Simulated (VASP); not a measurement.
# LaAsRuO (P4/nmm) in VASP: single point with PBE

Aim: the single point of LaAsRuO with PBE.

Program: VASP 6.6.1. These are calculated values, not measurements. Logs are shortened: lines on timing, memory, paths and dates and some standing lists are left out, and cuts for length are marked.

## (1) The cell of the first run

The structure is tetragonal, space group P4/nmm (No. 129). Conventional cell: a = 4.125 Å, b = 4.125 Å, c = 8.483 Å, α = 90.00°, β = 90.00°, γ = 90.00°. La (site symmetry 4mm) has 4 O at 2.38 Å within 3.1 Å. As (site symmetry 4mm) has 4 Ru at 2.44 Å within 3.2 Å. Within 3.2 Å of Ru (site symmetry -4m2) lie 4 As at 2.44 Å and 4 Ru at 2.92 Å. O (site symmetry -4m2) has 4 La at 2.38 Å and 4 O at 2.92 Å within 3.1 Å.

## (2) Single point, PBE (18.05 Å³/atom)

Contents of INCAR:

```
SYSTEM = LaAsRuO
PREC = Accurate
ENCUT = 520
EDIFF = 1E-6
ISMEAR = 0
SIGMA = 0.05
LREAL = .False.
LASPH = .True.
NELM = 60
ALGO = Normal
ISIF = 2
LWAVE = .False.
LCHARG = .False.
GGA = PE
NBANDS = 46
```

Contents of KPOINTS:

```
Automatic mesh
0
Gamma
  8 8 4
  0 0 0
```

Contents of POSCAR:

```
LaAsRuO
1.0
    4.1252336426      0.0000000000      0.0000000000
    0.0000000000      4.1252336426      0.0000000000
    0.0000000000      0.0000000000      8.4830237470
La As Ru O
2 2 2 2
Direct
    0.5000000000      0.0000000000      0.1406828130
    0.0000000000      0.5000000000      0.8593171870
    0.5000000000      0.0000000000      0.6528492884
    0.0000000000      0.5000000000      0.3471507116
    0.0000000000      0.0000000000      0.5000000000
    0.5000000000      0.5000000000      0.5000000000
    0.0000000000      0.0000000000      0.0000000000
    0.5000000000      0.5000000000      0.0000000000
```

Potentials or basis: VASP PAW PBE potentials, release 64 (La, As, Ru_pv, O).

Started as:

```sh
cat potpaw_PBE.64/La/POTCAR potpaw_PBE.64/As/POTCAR potpaw_PBE.64/Ru_pv/POTCAR potpaw_PBE.64/O/POTCAR > POTCAR
mpirun -np 1 vasp_std > vasp.out
```

OUTCAR:

```text
SYSTEM = LaAsRuO
   PREC = Accurate
   ENCUT = 520
   EDIFF = 1E-6
   ISMEAR = 0
   LREAL = .False.
   LASPH = .True.
   NELM = 60
   ISIF = 2
   GGA = PE

 ion  position               nearest neighbor table
   1  0.500  0.000  0.141-   7 2.38   8 2.38   8 2.38   7 2.38
   2  0.000  0.500  0.859-   7 2.38   8 2.38   7 2.38   8 2.38
   3  0.500  0.000  0.653-   5 2.44   6 2.44   6 2.44   5 2.44
   4  0.000  0.500  0.347-   5 2.44   6 2.44   5 2.44   6 2.44
   5  0.000  0.000  0.500-   3 2.44   4 2.44   4 2.44   3 2.44   6 2.92   6 2.92   6 2.92   6 2.92

   6  0.500  0.500  0.500-   3 2.44   4 2.44   3 2.44   4 2.44   5 2.92   5 2.92   5 2.92   5 2.92

   7  0.000  0.000  0.000-   1 2.38   2 2.38   2 2.38   1 2.38
   8  0.500  0.500  0.000-   1 2.38   2 2.38   1 2.38   2 2.38

  LATTYP: Found a simple tetragonal cell.
 ALAT       =     4.1252336426
 C/A-ratio  =     2.0563741310

  Lattice vectors:

 A1 = (   4.1252336426,   0.0000000000,   0.0000000000)
 A2 = (   0.0000000000,   4.1252336426,   0.0000000000)
 A3 = (   0.0000000000,   0.0000000000,   8.4830237470)

Analysis of symmetry for initial positions (statically):
=====================================================================
 Subroutine PRICEL returns:
 Original cell was already a primitive cell.

 Routine SETGRP: Setting up the symmetry group for a
 simple tetragonal supercell.

 Subroutine GETGRP returns: Found 16 space group operations
 (whereof  8 operations were pure point group operations)
 out of a pool of 16 trial point group operations.

The static configuration has the point symmetry D_2d.
 The point group associated with its full space group is D_4h.

Analysis of symmetry for dynamics (positions and initial velocities):
=====================================================================
 Subroutine PRICEL returns:
 Original cell was already a primitive cell.

 Routine SETGRP: Setting up the symmetry group for a
 simple tetragonal supercell.

 Subroutine GETGRP returns: Found 16 space group operations
 (whereof  8 operations were pure point group operations)
 out of a pool of 16 trial point group operations.

The dynamic configuration has the point symmetry D_2d.
 The point group associated with its full space group is D_4h.

 Subroutine INISYM returns: Found 16 space group operations
 (whereof  8 operations are pure point group operations),
 and found     1 'primitive' translations

----------------------------------------------------------------------------------------

                                     Primitive cell

  volume of cell :     144.3603

  direct lattice vectors                    reciprocal lattice vectors
     4.125233643  0.000000000  0.000000000     0.242410512  0.000000000  0.000000000
     0.000000000  4.125233643  0.000000000     0.000000000  0.242410512  0.000000000
     0.000000000  0.000000000  8.483023747     0.000000000  0.000000000  0.117882494

  length of vectors
     4.125233643  4.125233643  8.483023747     0.242410512  0.242410512  0.117882494

  position of ions in fractional coordinates (direct lattice)
     0.500000000  0.000000000  0.140682813
     0.000000000  0.500000000  0.859317187
     0.500000000  0.000000000  0.652849288
     0.000000000  0.500000000  0.347150712
     0.000000000  0.000000000  0.500000000
     0.500000000  0.500000000  0.500000000
     0.000000000  0.000000000  0.000000000
     0.500000000  0.500000000  0.000000000

  ion indices of the primitive-cell ions
   primitive index   ion index
                 1           1
                 2           2
                 3           3
                 4           4
                 5           5
                 6           6
                 7           7
                 8           8

----------------------------------------------------------------------------------------

 KPOINTS: Automatic mesh

Automatic generation of k-mesh.
 Grid dimensions read from file:
 generate k-points for:    8    8    4

 Generating k-lattice:

  Cartesian coordinates                     Fractional coordinates (reciprocal lattice)
     0.030301314  0.000000000  0.000000000     0.125000000  0.000000000  0.000000000
     0.000000000  0.030301314  0.000000000     0.000000000  0.125000000  0.000000000
     0.000000000  0.000000000  0.029470624     0.000000000  0.000000000  0.250000000

  Length of vectors
     0.030301314  0.030301314  0.029470624

  Shift w.r.t. Gamma in fractional coordinates (k-lattice)
     0.000000000  0.000000000  0.000000000

 Subroutine IBZKPT returns following result:
 ===========================================

 Found     45 irreducible k-points:

 Following reciprocal coordinates:
            Coordinates               Weight
  0.000000  0.000000  0.000000      1.000000
  0.125000  0.000000  0.000000      4.000000
  0.250000  0.000000  0.000000      4.000000
  0.375000  0.000000  0.000000      4.000000
  0.500000  0.000000  0.000000      2.000000
  0.125000  0.125000  0.000000      4.000000
[... 16 lines left out ...]
  0.375000  0.125000  0.250000     16.000000
  0.500000  0.125000  0.250000      8.000000
 [... further k-points ...]
   k-points           NKPTS =     45   k-points in BZ     NKDIM =     45   number of bands    NBANDS=     46
   number of dos      NEDOS =    301   number of ions     NIONS =      8
   total plane-waves  NPLWV =  65536
   dimension x,y,z NGX =    32 NGY =   32 NGZ =   64
   dimension x,y,z NGXF=    64 NGYF=   64 NGZF=  128
   ions per type =               2   2   2   2
   NGX,Y,Z   is equivalent  to a cutoff of  12.90, 12.90, 12.54 a.u.
   NGXF,Y,Z  is equivalent  to a cutoff of  25.79, 25.79, 25.08 a.u.
 SYSTEM =  LaAsRuO
   PREC   = accura    normal or accurate (medium, high low for compatibility)
   ISTART =      0    job   : 0-new  1-cont  2-samecut
   ICHARG =      2    charge: 1-file 2-atom 10-const
   ISPIN  =      1    spin polarized calculation?
   LNONCOLLINEAR =      F non collinear calculations
   LSORBIT =      F    spin-orbit coupling
   LASPH  =      T    aspherical Exc in radial PAW
   ENCUT  =  520.0 eV  38.22 Ry    6.18 a.u.   7.67  7.67 15.77*2*pi/ulx,y,z
   NELM   =     60;   NELMIN=  2; NELMDL= -5     # of ELM steps
   EDIFF  = 0.1E-05   stopping-criterion for ELM
   LREAL  =      F    real-space projection
   EDIFFG = 0.1E-04   stopping-criterion for IOM
   NSW    =      0    number of steps for IOM
   IBRION =     -1    ionic relax: 0-MD 1-quasi-New 2-CG
   NFREE  =      0    steps in history (QN), initial steepest desc. (CG)
   ISIF   =      2    stress and relaxation
   ISYM   =      2    0-nonsym 1-usesym 2-fastsym
   POTIM  = 0.5000    time-step for ionic-motion
   TEBEG  =    0.0;   TEEND  =   0.0 temperature during run
   PSTRESS=    0.0 pullay stress
   NELECT =      72.0000    total number of electrons
   NUPDOWN=      -1.0000    fix difference up-down
   EMIN   =  10.00;   EMAX   =-10.00  energy-range for DOS
   EFERMI =   0.00;   METHOD = LEGACY
   ISMEAR =     0;   SIGMA  =   0.05  broadening in eV -4-tet -1-fermi 0-gaus
   EFERMI_NEDOS =   21; number of points for ismear=-14 and -15
   IALGO  =     38    algorithm
   IMIX   =      4    mixing-type and parameters
     AMIX     =   0.40;   BMIX     =  1.00
     AMIX_MAG =   1.60;   BMIX_MAG =  1.00
  volume/ion in A,a.u.               =      18.05       121.77
  Fermi-wavevector in a.u.,A,eV,Ry     =   1.298284  2.453401 22.933185  1.685542
  Thomas-Fermi vector in A             =   2.429622
   LORBIT       =      0    0 simple, 1 ext, 2 COOP (PROOUT), +10 PAW based schemes
   GGA     = PE    functional components
   LHFCALC =     F    Hartree Fock is set to
   AEXX    =    0.0000 exact exchange contribution
   IVDW    =     0    specifies the selected vdW correction
   LEPSILON=     F    determine dielectric tensor
   LRPA    =     F    only Hartree local field effects (RPA)
 non-spin polarized calculation
 Gauss-broadening in eV      SIGMA  =   0.05
  energy-cutoff  :      520.00
  volume of cell :      144.36
 maximum number of plane-waves:      3911
 NGX is ok and might be reduce to    32
   NGX = 15   NGY = 15   NGZ = 31

 number of electron      72.0000009 magnetization

 Free energy of the ion-electron system (eV)
  ---------------------------------------------------
  ext. energy  EPLUGINS =         0.00000000
  ---------------------------------------------------
  free energy    TOTEN  =       -62.81089029 eV

  energy without entropy =      -62.80691634  energy(sigma->0) =      -62.80890332

 E-fermi :   8.1992     XC(G=0): -11.0151

 val. band max:        8.1769826359   @ k =   0.5000   0.3750   0.2500
 cond. band min:       8.2032625904   @ k =   0.5000   0.3750   0.0000
 fundamental gap:      0.0262799545
 Fermi energy:         8.1992468725

 k-point     1 :       0.0000    0.0000    0.0000
  band No.  band energies     occupation
      1     -34.1158      2.00000
      2     -34.1158      2.00000
      3     -33.8841      2.00000
      4     -33.8841      2.00000
      5     -33.8271      2.00000
      6     -33.7657      2.00000
[... 38 lines left out ...]
     45      11.2347      0.00000
     46      11.2676      0.00000

 k-point     2 :       0.1250    0.0000    0.0000
  band No.  band energies     occupation
      1     -34.1082      2.00000
      2     -34.1071      2.00000
      3     -33.8942      2.00000
      4     -33.8930      2.00000
      5     -33.8246      2.00000
      6     -33.7679      2.00000
[... 38 lines left out ...]
     45      11.2114      0.00000
     46      11.2319      0.00000

 k-point     3 :       0.2500    0.0000    0.0000
  band No.  band energies     occupation
      1     -34.0862      2.00000
      2     -34.0822      2.00000
      3     -33.9225      2.00000
      4     -33.9184      2.00000
      5     -33.8178      2.00000
      6     -33.7744      2.00000
[... 1018 lines left out ...]
     45      11.2519      0.00000
     46      11.2869      0.00000

 k-point    24 :       0.5000    0.1250    0.2500
  band No.  band energies     occupation
      1     -34.0616      2.00000
      2     -34.0616      2.00000
      3     -33.9484      2.00000
      4     -33.9484      2.00000
      5     -33.7957      2.00000
      6     -33.7957      2.00000
[... 38 lines left out ...]
     45      11.2665      0.00000
     46      11.2777      0.00000

 [... further k-points ...]

------------------------ aborting loop because EDIFF is reached ----------------------------------------

  FORCE on cell =-STRESS in cart. coord.  units (eV):
  Direction    XX          YY          ZZ          XY          YZ          ZX
  --------------------------------------------------------------------------------------
  -------------------------------------------------------------------------------------
  Total        1.7428251      1.7428251      1.7058567      0.0000000      0.0000000      0.0000000
  in kB       19.3426784     19.3426784     18.9323860      0.0000000      0.0000000      0.0000000
  external PRESSURE =      19.2059143 kB  Pullay stress =       0.0000000 kB

 VOLUME and BASIS-vectors are now :
 -----------------------------------------------------------------------------
  energy-cutoff  :      520.00
  volume of cell :      144.36
      direct lattice vectors                 reciprocal lattice vectors
     4.125233643  0.000000000  0.000000000     0.242410512  0.000000000  0.000000000
     0.000000000  4.125233643  0.000000000     0.000000000  0.242410512  0.000000000
     0.000000000  0.000000000  8.483023747     0.000000000  0.000000000  0.117882494

 POSITION                                       TOTAL-FORCE (eV/Angst)
 -----------------------------------------------------------------------------------
      2.06262      0.00000      1.19342         0.000000     -0.000000     -0.016785
      0.00000      2.06262      7.28961        -0.000000     -0.000000      0.016785
      2.06262      0.00000      5.53814         0.000000     -0.000000      0.036724
      0.00000      2.06262      2.94489         0.000000     -0.000000     -0.036724
      0.00000      0.00000      4.24151         0.000000      0.000000      0.000000
      2.06262      2.06262      4.24151         0.000000     -0.000000      0.000000
      0.00000      0.00000      0.00000         0.000000     -0.000000      0.000000
      2.06262      2.06262      0.00000         0.000000      0.000000      0.000000
 -----------------------------------------------------------------------------------
    total drift:                                0.000000      0.000000     -0.000000

  FREE ENERGIE OF THE ION-ELECTRON SYSTEM (eV)
  ---------------------------------------------------
  free  energy   TOTEN  =       -62.8108902909 eV

  energy  without entropy=      -62.8069163426  energy(sigma->0) =      -62.80890332
```

Run time: 5.2 min. Hardware: 1 thread of Intel Xeon Platinum 8259CL at 2.50GHz (Skylake/Cascade Lake), shared host; peak memory 0.45 GiB.

Results:

```yaml
Free_energy: -62.8109 eV
Pressure: 1.9 GPa
Largest_force: 0.037 eV/Å
Band_gap_on_the_k_mesh: zero (bands 36 and 37 overlap by 0.72 eV)
```

Forces in eV/Å, atoms in the order of the input:
```
La   0.000  0.000 -0.017
La   0.000  0.000  0.017
As   0.000  0.000  0.037
As   0.000  0.000 -0.037
Ru   0.000  0.000  0.000
Ru   0.000  0.000  0.000
O    0.000  0.000  0.000
O    0.000  0.000  0.000
```

Caveat: spin-orbit coupling is left out, which moves the levels of the heavy elements.

The gap in the log of VASP goes by the Fermi energy; the results here count the filled bands.